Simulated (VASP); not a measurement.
Wanted: the native input for a VASP 6.6.1 run.

* Task: single point
* Functional: LDA
* Potentials or basis: VASP PAW LDA potentials, release 64 (S, Ta_pv)
* Cutoff: 400 eV
* k mesh: 12 × 12 × 1
* Occupations: gaussian, width 0.04 eV
* Spin: no spin polarisation
* Dipole correction: yes
* Further INCAR settings: ALGO = Normal; EDIFF = 1e-06; NBANDS = 18; NELMDL = -8

The structure of TaS2 lies in POSCAR:

```
TaS2
1.0
    3.2296397931      0.0000000000      0.0000000000
   -1.6148198966      2.7969501059      0.0000000000
    0.0000000000      0.0000000000     24.3200000000
S Ta
2 1
Direct
    0.6666666667      0.3333333333      0.3101486029
    0.6666666667      0.3333333333      0.4389768856
    0.3333333333      0.6666666667      0.3746394129
```

These files were run (other wordings do the same):

INCAR

```
PREC = Accurate ; ENCUT = 400
EDIFF = 1E-6 ; ISMEAR = 0
SIGMA = 0.04 ; LREAL = F
LASPH = T ; NELM = 120
ALGO = Normal ; ISIF = 2
LWAVE = F ; LCHARG = F
LDIPOL = T ; IDIPOL = 3
DIPOL = 0.5 0.5 0.375 ; NBANDS = 18
GGA_COMPAT = F ; NELMDL = -8
```

KPOINTS

```
Automatic mesh
0
Gamma
  12 12 1
```

Potentials or basis: VASP PAW LDA potentials, release 64 (S, Ta_pv).

The run is started by

```bash
$ cat potpaw_LDA.64/S/POTCAR potpaw_LDA.64/Ta_pv/POTCAR > POTCAR
$ mpirun -np 1 vasp_std > vasp.out
```

It gave:

* Largest force: 0.047 eV/Å
* Band gap on the k mesh: zero (an odd number of electrons rules out a gap without spin polarisation)

Caveat: spin-orbit coupling is left out, which moves the levels of the heavy elements; an odd number of electrons without spin polarisation forces a metal; a magnetic or distorted state may lie lower.

Wall time 62 s on 1 thread of Intel(R) Xeon(R) Processor (Emerald Rapids) (shared host), peak memory 0.24 GiB.
